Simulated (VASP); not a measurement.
# H3WCl4 (I4/m) in VASP: single point with PBE

Aim: the single point of H3WCl4 with PBE.

Everything below comes from runs of VASP 6.6.1. Logs are shortened: lines on timing, memory, paths and dates and some standing lists are left out, and cuts for length are marked.

### Step 1. The cell of the first run

Symmetry: I4/m, No. 87, tetragonal system. The conventional cell has a = 10.323 Å, b = 10.323 Å, c = 3.390 Å, α = 90.00°, β = 90.00°, γ = 90.00°. H (site symmetry -4) has 2 H at 1.70 Å within 2.3 Å. Within 2.3 Å of H (site symmetry 4/m) lie 2 W at 1.70 Å. W (site symmetry 4/m) has 2 H at 1.70 Å and 4 Cl at 2.29 Å within 2.3 Å. Within 3.0 Å of Cl (site symmetry m) lie 1 W at 2.29 Å and 2 H at 2.85 Å.

### Step 2. Single point, PBE

Contents of INCAR:

```
PREC = Accurate
ENCUT = 520
EDIFF = 1E-7
ISMEAR = 0
SIGMA = 0.2
LREAL = False
LASPH = True
NELM = 100
ALGO = Fast
ISIF = 2
LWAVE = False
LCHARG = True
GGA = PE
LELF = True
LVHAR = True
NBANDS = 32
```

Contents of KPOINTS:

```
regular mesh
0
Gamma
  5 5 5
```

Contents of POSCAR:

```
H3WCl4
1.0
   -5.1613705193      5.1613705193      1.6950689928
    5.1613705193     -5.1613705193      1.6950689928
    5.1613705193      5.1613705193     -1.6950689928
H W Cl
3 1 4
Direct
    0.2500000000      0.7500000000      0.5000000000
    0.7500000000      0.2500000000      0.5000000000
    0.5000000000      0.5000000000      0.0000000000
    0.0000000000      0.0000000000      0.0000000000
    0.0808744694      0.7938992739      0.8747737433
    0.7938992739      0.9191255306      0.7130248046
    0.2061007261      0.0808744694      0.2869751954
    0.9191255306      0.2061007261      0.1252262567
```

Potentials or basis: VASP PAW PBE potentials, release 64 (H, W_sv, Cl).

Run with:

```sh
$ cat potpaw_PBE.64/H/POTCAR potpaw_PBE.64/W_sv/POTCAR potpaw_PBE.64/Cl/POTCAR > POTCAR
$ mpirun -np 1 vasp_std > vasp.out
```

OUTCAR:

```text
PREC = Accurate
   ENCUT = 520
   EDIFF = 1E-7
   ISMEAR = 0
   LREAL = False
   LASPH = True
   NELM = 100
   ISIF = 2
   GGA = PE

 ion  position               nearest neighbor table
   1  0.250  0.750  0.500-
   2  0.750  0.250  0.500-
   3  0.500  0.500  0.000-   4 1.70   4 1.70
   4  0.000  0.000  0.000-   3 1.70   3 1.70   7 2.29   6 2.29   8 2.29   5 2.29
   5  0.081  0.794  0.875-   4 2.29
   6  0.794  0.919  0.713-   4 2.29
   7  0.206  0.081  0.287-   4 2.29
   8  0.919  0.206  0.125-   4 2.29

  LATTYP: Found a body centered tetragonal cell.
 ALAT       =    10.3227410386
 C/A-ratio  =     0.3284145144

  Lattice vectors:

 A1 = (  -5.1613705193,   5.1613705193,   1.6950689928)
 A2 = (   5.1613705193,  -5.1613705193,   1.6950689928)
 A3 = (   5.1613705193,   5.1613705193,  -1.6950689928)

Analysis of symmetry for initial positions (statically):
=====================================================================
 Subroutine PRICEL returns:
 Original cell was already a primitive cell.

 Routine SETGRP: Setting up the symmetry group for a
 body centered tetragonal supercell.

 Subroutine GETGRP returns: Found  8 space group operations
 (whereof  8 operations were pure point group operations)
 out of a pool of 16 trial point group operations.

The static configuration has the point symmetry C_4h.

Analysis of symmetry for dynamics (positions and initial velocities):
=====================================================================
 Subroutine PRICEL returns:
 Original cell was already a primitive cell.

 Routine SETGRP: Setting up the symmetry group for a
 body centered tetragonal supercell.

 Subroutine GETGRP returns: Found  8 space group operations
 (whereof  8 operations were pure point group operations)
 out of a pool of 16 trial point group operations.

The dynamic configuration has the point symmetry C_4h.

 Subroutine INISYM returns: Found  8 space group operations
 (whereof  8 operations are pure point group operations),
 and found     1 'primitive' translations

----------------------------------------------------------------------------------------

                                     Primitive cell

  volume of cell :     180.6248

  direct lattice vectors                    reciprocal lattice vectors
    -5.161370519  5.161370519  1.695068993     0.000000000  0.096873495  0.294973244
     5.161370519 -5.161370519  1.695068993     0.096873495  0.000000000  0.294973244
     5.161370519  5.161370519 -1.695068993     0.096873495  0.096873495  0.000000000

  length of vectors
     7.493513873  7.493513873  7.493513873     0.310473330  0.310473330  0.136999810

  position of ions in fractional coordinates (direct lattice)
     0.250000000  0.750000000  0.500000000
     0.750000000  0.250000000  0.500000000
     0.500000000  0.500000000  0.000000000
     0.000000000  0.000000000  0.000000000
     0.080874469  0.793899274  0.874773743
     0.793899274  0.919125531  0.713024805
     0.206100726  0.080874469  0.286975195
     0.919125531  0.206100726  0.125226257

  ion indices of the primitive-cell ions
   primitive index   ion index
                 1           1
                 2           2
                 3           3
                 4           4
                 5           5
                 6           6
                 7           7
                 8           8

----------------------------------------------------------------------------------------

 KPOINTS: regular mesh

Automatic generation of k-mesh.
 Grid dimensions read from file:
 generate k-points for:    5    5    5

 Generating k-lattice:

  Cartesian coordinates                     Fractional coordinates (reciprocal lattice)
     0.000000000  0.019374699  0.058994649     0.200000000  0.000000000 -0.000000000
     0.019374699  0.000000000  0.058994649     0.000000000  0.200000000 -0.000000000
     0.019374699  0.019374699  0.000000000     0.000000000  0.000000000  0.200000000

  Length of vectors
     0.062094666  0.062094666  0.027399962

  Shift w.r.t. Gamma in fractional coordinates (k-lattice)
     0.000000000  0.000000000  0.000000000

 Subroutine IBZKPT returns following result:
 ===========================================

 Found     21 irreducible k-points:

 Following reciprocal coordinates:
            Coordinates               Weight
  0.000000  0.000000  0.000000      1.000000
  0.200000  0.000000 -0.000000      8.000000
  0.400000  0.000000 -0.000000      8.000000
  0.200000  0.200000 -0.000000      8.000000
  0.400000  0.200000 -0.000000      8.000000
 -0.200000 -0.400000  0.000000      8.000000
[... 13 lines left out ...]
 -0.400000  0.400000  0.400000      4.000000
 -0.400000 -0.400000  0.400000      2.000000
   k-points           NKPTS =     21   k-points in BZ     NKDIM =     21   number of bands    NBANDS=     32
   number of dos      NEDOS =    301   number of ions     NIONS =      8
   total plane-waves  NPLWV = 175616
   dimension x,y,z NGX =    56 NGY =   56 NGZ =   56
   dimension x,y,z NGXF=   112 NGYF=  112 NGZF=  112
   ions per type =               3   1   4
   NGX,Y,Z   is equivalent  to a cutoff of  12.42, 12.42, 12.42 a.u.
   NGXF,Y,Z  is equivalent  to a cutoff of  24.85, 24.85, 24.85 a.u.
 SYSTEM =  unknown system
   PREC   = accura    normal or accurate (medium, high low for compatibility)
   ISTART =      0    job   : 0-new  1-cont  2-samecut
   ICHARG =      2    charge: 1-file 2-atom 10-const
   ISPIN  =      1    spin polarized calculation?
   LNONCOLLINEAR =      F non collinear calculations
   LSORBIT =      F    spin-orbit coupling
   LASPH  =      T    aspherical Exc in radial PAW
   ENCUT  =  520.0 eV  38.22 Ry    6.18 a.u.  13.93 13.93 13.93*2*pi/ulx,y,z
   NELM   =    100;   NELMIN=  2; NELMDL= -5     # of ELM steps
   EDIFF  = 0.1E-06   stopping-criterion for ELM
   LREAL  =      F    real-space projection
   EDIFFG = 0.1E-05   stopping-criterion for IOM
   NSW    =      0    number of steps for IOM
   IBRION =     -1    ionic relax: 0-MD 1-quasi-New 2-CG
   NFREE  =      0    steps in history (QN), initial steepest desc. (CG)
   ISIF   =      2    stress and relaxation
   ISYM   =      2    0-nonsym 1-usesym 2-fastsym
   POTIM  = 0.5000    time-step for ionic-motion
   TEBEG  =    0.0;   TEEND  =   0.0 temperature during run
   PSTRESS=    0.0 pullay stress
   NELECT =      45.0000    total number of electrons
   NUPDOWN=      -1.0000    fix difference up-down
   EMIN   =  10.00;   EMAX   =-10.00  energy-range for DOS
   EFERMI =   0.00;   METHOD = LEGACY
   ISMEAR =     0;   SIGMA  =   0.20  broadening in eV -4-tet -1-fermi 0-gaus
   EFERMI_NEDOS =   21; number of points for ismear=-14 and -15
   IALGO  =     68    algorithm
   IMIX   =      4    mixing-type and parameters
     AMIX     =   0.40;   BMIX     =  1.00
     AMIX_MAG =   1.60;   BMIX_MAG =  1.00
  volume/ion in A,a.u.               =      22.58       152.36
  Fermi-wavevector in a.u.,A,eV,Ry     =   1.030117  1.946639 14.437698  1.061141
  Thomas-Fermi vector in A             =   2.164199
   LORBIT       =      0    0 simple, 1 ext, 2 COOP (PROOUT), +10 PAW based schemes
   GGA     = PE    functional components
   LHFCALC =     F    Hartree Fock is set to
   AEXX    =    0.0000 exact exchange contribution
   IVDW    =     0    specifies the selected vdW correction
   LEPSILON=     F    determine dielectric tensor
   LRPA    =     F    only Hartree local field effects (RPA)
 non-spin polarized calculation
 RMM-DIIS sequential band-by-band and
 Gauss-broadening in eV      SIGMA  =   0.20
  energy-cutoff  :      520.00
  volume of cell :      180.62
 maximum number of plane-waves:      4889
   NGX = 27   NGY = 27   NGZ = 27

 number of electron      44.9999999 magnetization

 Free energy of the ion-electron system (eV)
  ---------------------------------------------------
  ext. energy  EPLUGINS =         0.00000000
  ---------------------------------------------------
  free energy    TOTEN  =       -30.55503616 eV

  energy without entropy =      -30.47031752  energy(sigma->0) =      -30.51267684

 E-fermi :   0.0811     XC(G=0):  -7.5313

 val. band max:        0.0697788419   @ k =   0.2000   0.2000   0.2000
 cond. band min:       0.7344093363   @ k =  -0.2000  -0.2000   0.2000
 fundamental gap:      0.6646304945
 Fermi energy:         0.0811359926

 k-point     1 :       0.0000    0.0000    0.0000
  band No.  band energies     occupation
      1     -75.2845      2.00000
      2     -39.5252      2.00000
      3     -39.5252      2.00000
      4     -39.2868      2.00000
      5     -15.6130      2.00000
      6     -15.0771      2.00000
[... 24 lines left out ...]
     31       7.7431      0.00000
     32       7.9178      0.00000

 k-point     2 :       0.2000    0.0000   -0.0000
  band No.  band energies     occupation
      1     -75.2831      2.00000
      2     -39.5222      2.00000
      3     -39.5222      2.00000
      4     -39.3422      2.00000
      5     -15.4927      2.00000
      6     -14.9820      2.00000
[... 24 lines left out ...]
     31       7.5797      0.00000
     32       8.7241      0.00000
[... 628 lines left out ...]
     31       7.5265      0.00000
     32       8.1289      0.00000

 k-point    21 :      -0.4000   -0.4000    0.4000
  band No.  band energies     occupation
      1     -75.2831      2.00000
      2     -39.5222      2.00000
      3     -39.5222      2.00000
      4     -39.3422      2.00000
      5     -15.4439      2.00000
      6     -14.9533      2.00000
[... 24 lines left out ...]
     31       7.7147      0.00000
     32       8.7975      0.00000

------------------------ aborting loop because EDIFF is reached ----------------------------------------

  FORCE on cell =-STRESS in cart. coord.  units (eV):
  Direction    XX          YY          ZZ          XY          YZ          ZX
  --------------------------------------------------------------------------------------
  -------------------------------------------------------------------------------------
  Total        0.2754682      0.2754682     -0.1218999      0.0000000      0.0000000     -0.0000000
  in kB        2.4434567      2.4434567     -1.0812754      0.0000001      0.0000000     -0.0000000
  external PRESSURE =       1.2685460 kB  Pullay stress =       0.0000000 kB

 VOLUME and BASIS-vectors are now :
 -----------------------------------------------------------------------------
  energy-cutoff  :      520.00
  volume of cell :      180.62
      direct lattice vectors                 reciprocal lattice vectors
    -5.161370519  5.161370519  1.695068993     0.000000000  0.096873495  0.294973244
     5.161370519 -5.161370519  1.695068993     0.096873495  0.000000000  0.294973244
     5.161370519  5.161370519 -1.695068993     0.096873495  0.096873495  0.000000000

 POSITION                                       TOTAL-FORCE (eV/Angst)
 -----------------------------------------------------------------------------------
      5.16137      0.00000      0.84753        -0.000000      0.000000     -0.000000
      0.00000      5.16137      0.84753        -0.000000      0.000000     -0.000000
      0.00000      0.00000      1.69507        -0.000000      0.000000     -0.000000
      0.00000      0.00000      0.00000         0.000000      0.000000     -0.000000
      8.19522      0.83485      0.00000         0.043147     -0.006994      0.000000
      4.32652      3.03385      1.69507         0.006994      0.043147      0.000000
      0.83485      2.12752      0.00000        -0.006994     -0.043147     -0.000000
     -3.03385      4.32652      1.69507        -0.043147      0.006994      0.000000
 -----------------------------------------------------------------------------------
    total drift:                               -0.000000     -0.000000      0.000000

  FREE ENERGIE OF THE ION-ELECTRON SYSTEM (eV)
  ---------------------------------------------------
  free  energy   TOTEN  =       -30.5550361552 eV

  energy  without entropy=      -30.4703175173  energy(sigma->0) =      -30.51267684
```

It took 10 min on 1 thread of Oxide Virtual Turin-like, shared host; peak memory 0.44 GiB.

Results:

```
Free energy            : -30.5550 eV
Pressure               : 0.1 GPa
Largest force          : 0.044 eV/Å
Band gap on the k mesh : zero (an odd number of electrons rules out a gap without spin polarisation)
```

Forces on the atoms (eV/Å):
```
H    0.000  0.000  0.000
H    0.000  0.000  0.000
H    0.000  0.000  0.000
W    0.000  0.000  0.000
Cl   0.043 -0.007  0.000
Cl   0.007  0.043  0.000
Cl  -0.007 -0.043  0.000
Cl  -0.043  0.007  0.000
```

Stress tensor (GPa, compression positive):
```
 0.24  0.00  0.00
 0.00  0.24  0.00
 0.00  0.00 -0.11
```

Caveat: the k points lie up to 0.39 Å⁻¹ apart, too coarse for converged energies and pressures of a metal; spin-orbit coupling is left out, which moves the levels of the heavy elements; an odd number of electrons without spin polarisation forces a metal; a magnetic or distorted state may lie lower.

The gap in the log of VASP goes by the Fermi energy; the results here count the filled bands.